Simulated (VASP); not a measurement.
# Ni (P6_3/mmc) in VASP: notebook

Runs on Ni. Level: PBEsol. Tasks: single point.

Everything below comes from runs of VASP 6.6.1. Logs are shortened: lines on timing, memory, paths and dates and some standing lists are left out, and cuts for length are marked.

## 1. The cell of the first run

The structure is hexagonal, space group P6_3/mmc (No. 194). The conventional cell has a = 2.345 Å, b = 2.345 Å, c = 7.683 Å, α = 90.00°, β = 90.00°, γ = 120.00°. Ni (site symmetry -3m) has 12 Ni at 2.34 to 2.35 Å within 3.1 Å. Within 3.1 Å of Ni (site symmetry -6m2) lie 12 Ni at 2.34 to 2.35 Å.

This isn't the form of Ni at room conditions, which is fcc.

## 2. Single point, PBEsol, collinear spin, ferromagnetic start (9.15 Å³/atom)

Contents of INCAR:

```
PREC     = Accurate       # precision mode
ENCUT    = 520            # plane-wave cutoff, eV
EDIFF    = 1E-7           # SCF threshold, eV
ISMEAR   = -1             # smearing method
SIGMA    = 0.05           # smearing width, eV
LREAL    = F              # projectors in reciprocal space
LASPH    = T              # aspherical terms in the spheres
NELM     = 150            # most SCF steps
ALGO     = Normal         # electronic algorithm
ISIF     = 2              # what is computed and relaxed
LWAVE    = F              # write WAVECAR
LCHARG   = F              # write CHGCAR
ISPIN    = 2              # spin polarisation
MAGMOM   = 0.657 0.657 0.669 0.669 # initial moments
LORBIT   = 11             # projections on sites
LMAXMIX  = 4              # l up to which the mixer works
GGA      = PS             # functional
NBANDS   = 32             # bands
```

Contents of KPOINTS:

```
regular mesh
0
Gamma
  17 17 5
```

Contents of POSCAR:

```
Ni
1.0
    2.3447224800      0.0000000000      0.0000000000
   -1.1723612400      2.0305892325      0.0000000000
    0.0000000000      0.0000000000      7.6831881987
Ni
4
Direct
    1.0000000000      1.0000000000      0.0000000000
    1.0000000000      1.0000000000      0.5000000000
    0.3333333333      0.6666666667      0.2500000000
    0.6666666667      0.3333333333      0.7500000000
```

Potentials or basis: VASP PAW PBE potentials, release 64 (Ni).

On the command line:

```sh
> cat potpaw_PBE.64/Ni/POTCAR > POTCAR
> mpirun -np 1 vasp_std > vasp.out
```

OUTCAR:

```text
PREC = Accurate
   ENCUT = 520
   EDIFF = 1E-7
   ISMEAR = -1
   LREAL = F
   LASPH = T
   NELM = 150
   ISIF = 2
   ISPIN = 2
   LORBIT = 11
   GGA = PS

 ion  position               nearest neighbor table
   1  0.000  0.000  0.000-   3 2.35   4 2.35   3 2.35   4 2.35   4 2.35   3 2.35
   2  0.000  0.000  0.500-   3 2.35   4 2.35   3 2.35   4 2.35   4 2.35   3 2.35
   3  0.333  0.667  0.250-   1 2.35   2 2.35   1 2.35   2 2.35   1 2.35   2 2.35
   4  0.667  0.333  0.750-   1 2.35   2 2.35   1 2.35   2 2.35   1 2.35   2 2.35

  LATTYP: Found a hexagonal cell.
 ALAT       =     2.3447224800
 C/A-ratio  =     3.2768006722

  Lattice vectors:

 A1 = (   2.3447224800,   0.0000000000,   0.0000000000)
 A2 = (  -1.1723612400,   2.0305892325,   0.0000000000)
 A3 = (   0.0000000000,   0.0000000000,   7.6831881987)

Analysis of symmetry for initial positions (statically):
=====================================================================
 Subroutine PRICEL returns:
 Original cell was already a primitive cell.

 Routine SETGRP: Setting up the symmetry group for a
 hexagonal supercell.

 Subroutine GETGRP returns: Found 24 space group operations
 (whereof 12 operations were pure point group operations)
 out of a pool of 24 trial point group operations.

The static configuration has the point symmetry D_3d.
 The point group associated with its full space group is D_6h.

Analysis of symmetry for dynamics (positions and initial velocities):
=====================================================================
 Subroutine PRICEL returns:
 Original cell was already a primitive cell.

 Routine SETGRP: Setting up the symmetry group for a
 hexagonal supercell.

 Subroutine GETGRP returns: Found 24 space group operations
 (whereof 12 operations were pure point group operations)
 out of a pool of 24 trial point group operations.

The dynamic configuration has the point symmetry D_3d.
 The point group associated with its full space group is D_6h.

Analysis of structural, dynamic, and magnetic symmetry:
=====================================================================
 Subroutine PRICEL returns:
 Original cell was already a primitive cell.

 Routine SETGRP: Setting up the symmetry group for a
 hexagonal supercell.

 Subroutine GETGRP returns: Found 24 space group operations
 (whereof 12 operations were pure point group operations)
 out of a pool of 24 trial point group operations.

The overall configuration has the point symmetry D_3d.
 The point group associated with its full space group is D_6h.

 Subroutine INISYM returns: Found 24 space group operations
 (whereof 12 operations are pure point group operations),
 and found     1 'primitive' translations

----------------------------------------------------------------------------------------

                                     Primitive cell

  volume of cell :      36.5810

  direct lattice vectors                    reciprocal lattice vectors
     2.344722480  0.000000000  0.000000000     0.426489706  0.246233946  0.000000000
    -1.172361240  2.030589233  0.000000000     0.000000000  0.492467893  0.000000000
     0.000000000  0.000000000  7.683188199     0.000000000  0.000000000  0.130154302

  length of vectors
     2.344722480  2.344722480  7.683188199     0.492467893  0.492467893  0.130154302

  position of ions in fractional coordinates (direct lattice)
     0.000000000  0.000000000  0.000000000
     0.000000000  0.000000000  0.500000000
     0.333333333  0.666666667  0.250000000
     0.666666667  0.333333333  0.750000000

  ion indices of the primitive-cell ions
   primitive index   ion index
                 1           1
                 2           2
                 3           3
                 4           4

----------------------------------------------------------------------------------------

 KPOINTS: regular mesh

Automatic generation of k-mesh.
 Grid dimensions read from file:
 generate k-points for:   17   17    5

 Generating k-lattice:

  Cartesian coordinates                     Fractional coordinates (reciprocal lattice)
     0.025087630  0.014484350  0.000000000     0.058823529  0.000000000  0.000000000
     0.000000000  0.028968700  0.000000000     0.000000000  0.058823529  0.000000000
     0.000000000  0.000000000  0.026030860     0.000000000  0.000000000  0.200000000

  Length of vectors
     0.028968700  0.028968700  0.026030860

  Shift w.r.t. Gamma in fractional coordinates (k-lattice)
     0.000000000  0.000000000  0.000000000

 Subroutine IBZKPT returns following result:
 ===========================================

 Found     99 irreducible k-points:

 Following reciprocal coordinates:
            Coordinates               Weight
  0.000000  0.000000  0.000000      1.000000
  0.058824 -0.000000  0.000000      6.000000
  0.117647  0.000000  0.000000      6.000000
  0.176471  0.000000  0.000000      6.000000
  0.235294  0.000000  0.000000      6.000000
  0.294118  0.000000  0.000000      6.000000
[... 16 lines left out ...]
  0.411765  0.117647  0.000000     12.000000
  0.176471  0.176471  0.000000      6.000000
 [... further k-points ...]
   k-points           NKPTS =     99   k-points in BZ     NKDIM =     99   number of bands    NBANDS=     32
   number of dos      NEDOS =    301   number of ions     NIONS =      4
   total plane-waves  NPLWV =  19440
   dimension x,y,z NGX =    18 NGY =   18 NGZ =   60
   dimension x,y,z NGXF=    36 NGYF=   36 NGZF=  120
   ions per type =               4
   NGX,Y,Z   is equivalent  to a cutoff of  12.76, 12.76, 12.98 a.u.
   NGXF,Y,Z  is equivalent  to a cutoff of  25.52, 25.52, 25.97 a.u.
 SYSTEM =  unknown system
   PREC   = accura    normal or accurate (medium, high low for compatibility)
   ISTART =      0    job   : 0-new  1-cont  2-samecut
   ICHARG =      2    charge: 1-file 2-atom 10-const
   ISPIN  =      2    spin polarized calculation?
   LNONCOLLINEAR =      F non collinear calculations
   LSORBIT =      F    spin-orbit coupling
   LASPH  =      T    aspherical Exc in radial PAW
   ENCUT  =  520.0 eV  38.22 Ry    6.18 a.u.   4.36  4.36 14.29*2*pi/ulx,y,z
   NELM   =    150;   NELMIN=  2; NELMDL= -5     # of ELM steps
   EDIFF  = 0.1E-06   stopping-criterion for ELM
   LREAL  =      F    real-space projection
   EDIFFG = 0.1E-05   stopping-criterion for IOM
   NSW    =      0    number of steps for IOM
   IBRION =     -1    ionic relax: 0-MD 1-quasi-New 2-CG
   NFREE  =      0    steps in history (QN), initial steepest desc. (CG)
   ISIF   =      2    stress and relaxation
   ISYM   =      2    0-nonsym 1-usesym 2-fastsym
   POTIM  = 0.5000    time-step for ionic-motion
   TEBEG  =    0.0;   TEEND  =   0.0 temperature during run
   PSTRESS=    0.0 pullay stress
   NELECT =      40.0000    total number of electrons
   NUPDOWN=      -1.0000    fix difference up-down
   EMIN   =  10.00;   EMAX   =-10.00  energy-range for DOS
   EFERMI =   0.00;   METHOD = LEGACY
   ISMEAR =    -1;   SIGMA  =   0.05  broadening in eV -4-tet -1-fermi 0-gaus
   EFERMI_NEDOS =   21; number of points for ismear=-14 and -15
   IALGO  =     38    algorithm
   IMIX   =      4    mixing-type and parameters
     AMIX     =   0.40;   BMIX     =  1.00
     AMIX_MAG =   1.60;   BMIX_MAG =  1.00
  volume/ion in A,a.u.               =       9.15        61.72
  Fermi-wavevector in a.u.,A,eV,Ry     =   1.686591  3.187195 38.702995  2.844590
  Thomas-Fermi vector in A             =   2.769229
   LORBIT       =     11    0 simple, 1 ext, 2 COOP (PROOUT), +10 PAW based schemes
   GGA     = PS    functional components
   LHFCALC =     F    Hartree Fock is set to
   AEXX    =    0.0000 exact exchange contribution
   IVDW    =     0    specifies the selected vdW correction
   LEPSILON=     F    determine dielectric tensor
   LRPA    =     F    only Hartree local field effects (RPA)
 spin polarized calculation
  energy-cutoff  :      520.00
  volume of cell :       36.58
 maximum number of plane-waves:      1019
 NGX is ok and might be reduce to    18
   NGX =  9   NGY =  9   NGZ = 29

 number of electron      40.0000064 magnetization       2.2802197

 Free energy of the ion-electron system (eV)
  ---------------------------------------------------
  ext. energy  EPLUGINS =         0.00000000
  ---------------------------------------------------
  free energy    TOTEN  =       -23.97714764 eV

  energy without entropy =      -23.92467675  energy(sigma->0) =      -23.95091220

 E-fermi :  11.8870     XC(G=0): -14.4991

 val. band max:       11.8848503501   @ k =   0.4118   0.1176   0.2000
 cond. band min:      11.8935587750   @ k =   0.0588  -0.0000   0.4000
 fundamental gap:      0.0087084249
 Fermi energy:        11.8870246564

 spin component 1

 k-point     1 :       0.0000    0.0000    0.0000
  band No.  band energies     occupation
      1       1.5412      1.00000
      2       4.0239      1.00000
      3       4.0306      1.00000
      4       5.9863      1.00000
      5       8.5247      1.00000
      6       8.5899      1.00000
[... 24 lines left out ...]
     31      39.0026      0.00000
     32      39.5833      0.00000
[... 774 lines left out ...]
      2       6.2464      1.00000
      3       6.2479      1.00000
      4       7.4226      1.00000
      5       7.5489      1.00000
      6       7.6922      1.00000
[... 24 lines left out ...]
     31      28.6253      0.00000
     32      30.5213      0.00000

 [... further k-points ...]

 spin component 2

 k-point     1 :       0.0000    0.0000    0.0000
  band No.  band energies     occupation
      1       1.5425      1.00000
      2       4.0582      1.00000
      3       4.0593      1.00000
      4       6.3603      1.00000
      5       9.0949      1.00000
      6       9.1119      1.00000
[... 24 lines left out ...]
     31      38.9540      0.00000
     32      39.6881      0.00000
[... 774 lines left out ...]
      2       6.4042      1.00000
      3       6.4103      1.00000
      4       7.8908      1.00000
      5       7.9158      1.00000
      6       8.2293      1.00000
[... 24 lines left out ...]
     31      28.7535      0.00000
     32      30.6307      0.00000

 [... further k-points ...]
[... 5 lines left out ...]
  --------------------------------------------------------------------------------------
  -------------------------------------------------------------------------------------
  Total        9.0252133      9.0252133      8.9677132     -0.0000000      0.0000000      0.0000000
  in kB      395.2874789    395.2874789    392.7690816     -0.0000000      0.0000000      0.0000000
  external PRESSURE =     394.4480131 kB  Pullay stress =       0.0000000 kB

 VOLUME and BASIS-vectors are now :
 -----------------------------------------------------------------------------
  energy-cutoff  :      520.00
  volume of cell :       36.58
      direct lattice vectors                 reciprocal lattice vectors
     2.344722480  0.000000000  0.000000000     0.426489706  0.246233946  0.000000000
    -1.172361240  2.030589233  0.000000000     0.000000000  0.492467893  0.000000000
     0.000000000  0.000000000  7.683188199     0.000000000  0.000000000  0.130154302

 POSITION                                       TOTAL-FORCE (eV/Angst)
 -----------------------------------------------------------------------------------
      0.00000      0.00000      0.00000         0.000000      0.000000     -0.000000
      0.00000      0.00000      3.84159         0.000000      0.000000     -0.000000
     -0.00000      1.35373      1.92080         0.000000     -0.000000      0.000000
      1.17236      0.67686      5.76239        -0.000000      0.000000     -0.000000
 -----------------------------------------------------------------------------------
    total drift:                                0.000000     -0.000000      0.000000

  FREE ENERGIE OF THE ION-ELECTRON SYSTEM (eV)
  ---------------------------------------------------
  free  energy   TOTEN  =       -23.9771476380 eV

  energy  without entropy=      -23.9246767549  energy(sigma->0) =      -23.95091220

 total charge

# of ion       s       p       d       tot
------------------------------------------
    1        0.583   0.679   8.424   9.687
    2        0.583   0.679   8.424   9.687
    3        0.583   0.683   8.421   9.687
    4        0.583   0.683   8.421   9.687
--------------------------------------------------
tot          2.333   2.724  33.690  38.747

 magnetization (x)

# of ion       s       p       d       tot
------------------------------------------
    1       -0.006  -0.025   0.588   0.557
    2       -0.006  -0.025   0.588   0.557
    3       -0.006  -0.025   0.605   0.574
    4       -0.006  -0.025   0.605   0.574
--------------------------------------------------
tot         -0.024  -0.101   2.386   2.261
```

Run time: 3.4 min. Hardware: 1 thread of Intel Xeon Platinum 8488C (Sapphire Rapids), shared host; peak memory 0.27 GiB.

What came out:

| Property | Result |
| --- | --- |
| Free energy | -23.9771 eV |
| Pressure | 39.4 GPa |
| Net moment | 2.28 μB per cell |
| Site moments | Ni +0.56, +0.57 (each value once) μB |
| Valence electrons inside the program's atomic spheres | Ni 9.69 |

Stress tensor (GPa, compression positive):
```
39.53  0.00  0.00
 0.00 39.53  0.00
 0.00  0.00 39.28
```

Caveat: the cell stands under pressure; the PAW data sets were made with another functional, which shifts forces and pressure a little.

## 3. Single point, PBEsol, collinear spin, ferromagnetic start (9.56 Å³/atom)

This run uses another cell than the first one, of 9.56 Å³/atom.

Contents of INCAR:

```
PREC = Accurate
ENCUT = 520
EDIFF = 1E-6
ISMEAR = -1
SIGMA = 0.05
LREAL = False
LASPH = True
NELM = 150
ALGO = Normal
ISIF = 2
LWAVE = False
LCHARG = True
ISPIN = 2
MAGMOM = 0.657 0.657 0.669 0.669
LORBIT = 11
LMAXMIX = 4
GGA = PS
LELF = True
LVHAR = True
NBANDS = 32
```

KPOINTS is that of step 2.

Contents of POSCAR:

```
Ni
1.0
    2.3797234981      0.0000000000      0.0000000000
   -1.1898617490      2.0609010033      0.0000000000
    0.0000000000      0.0000000000      7.7978795584
Ni
4
Direct
    1.0000000000      1.0000000000      0.0000000000
    1.0000000000      1.0000000000      0.5000000000
    0.3333333333      0.6666666667      0.2500000000
    0.6666666667      0.3333333333      0.7500000000
```

Potentials or basis: VASP PAW PBE potentials, release 64 (Ni).

On the command line:

```sh
> cat potpaw_PBE.64/Ni/POTCAR > POTCAR
> mpirun -np 1 vasp_std > vasp.out
```

Run time: 2.9 min. Hardware: 1 thread of Intel Xeon Platinum 8488C (Sapphire Rapids), shared host; peak memory 0.28 GiB.

The run converged. Its results:

| Item | Value |
| --- | --- |
| Free energy | -24.2987 eV |
| Pressure | 23.1 GPa |
| Net moment | 2.36 μB per cell |
| Site moments | Ni +0.58, +0.59 (each value once) μB |
| Valence electrons inside the program's atomic spheres | Ni 9.58 |

Stress tensor (GPa, compression positive):
```
23.24  0.00  0.00
 0.00 23.24  0.00
 0.00  0.00 22.89
```

Levels at points of the mesh, in eV from the Fermi level:
Spin up:
| k point | band 19 | band 20 | band 21 | band 22 | band 23 | band 24 |
| --- | --- | --- | --- | --- | --- | --- |
| (0.00, 0.00, 0.00) | -1.29 | -1.01 | -1.01 | -0.63 | -0.60 | -0.60 |
Spin down:
```csv
k point,band 15,band 16,band 17,band 18,band 19,band 20,band 21,band 22
"(0.00, 0.00, 0.00)",-1.78,-1.03,-1.03,-0.65,-0.65,-0.65,-0.35,-0.35
```

Caveat: the cell stands under pressure; the PAW data sets were made with another functional, which shifts forces and pressure a little.

## 4. Single point, PBEsol

This run uses another cell than the first one, of 10.37 Å³/atom.

Contents of INCAR:

```
SYSTEM = Ni
PREC = Accurate
ENCUT = 520
EDIFF = 1E-6
ISMEAR = -1
SIGMA = 0.1
LREAL = .FALSE.
LASPH = .TRUE.
NELM = 100
ALGO = Normal
ISIF = 2
LWAVE = .FALSE.
LCHARG = .FALSE.
GGA = PS
NBANDS = 28
```

Contents of KPOINTS:

```
regular mesh
0
G
  14 14 4
  0 0 0
```

Contents of POSCAR:

```
Ni
1.0
    2.4451031932      0.0000000000      0.0000000000
   -1.2225515966      2.1175214801      0.0000000000
    0.0000000000      0.0000000000      8.0100415225
Ni
4
Direct
    1.0000000000      1.0000000000      0.0000000000
    1.0000000000      1.0000000000      0.5000000000
    0.3333333333      0.6666666667      0.2500000000
    0.6666666667      0.3333333333      0.7500000000
```

On the command line:

```sh
> cat potpaw_PBE.64/Ni/POTCAR > POTCAR
> mpirun -np 1 vasp_std > vasp.out
```

Wall time 40 s (1 thread of Intel Xeon 6975P-C (Granite Rapids), shared host); peak memory 0.18 GiB.

It converged, with:

```
Free energy            : -24.4945 eV
Pressure               : 0.2 GPa
Band gap on the k mesh : zero (bands 20 and 21 overlap by 0.60 eV)
```

Levels at points of the mesh, in eV from the Fermi level:
```csv
k point,band 18,band 19,band 20,band 21,band 22,band 23
"(0.00, 0.00, 0.00)",-0.72,-0.72,-0.48,-0.48,-0.33,-0.09
"(0.50, 0.00, 0.00)",0.09,0.10,0.11,0.33,1.42,2.72
"(0.00, 0.00, 0.50)",-0.88,-0.88,-0.88,-0.26,-0.26,-0.26
"(0.50, 0.00, 0.50)",-0.01,0.09,0.09,1.52,1.52,2.96
```

Caveat: the PAW data sets were made with another functional, which shifts forces and pressure a little; the run has no spin polarisation. Spin polarisation is off, so any magnetic state and its effect on volume and gap are missing.

(Part 1 of 2 ends here.)
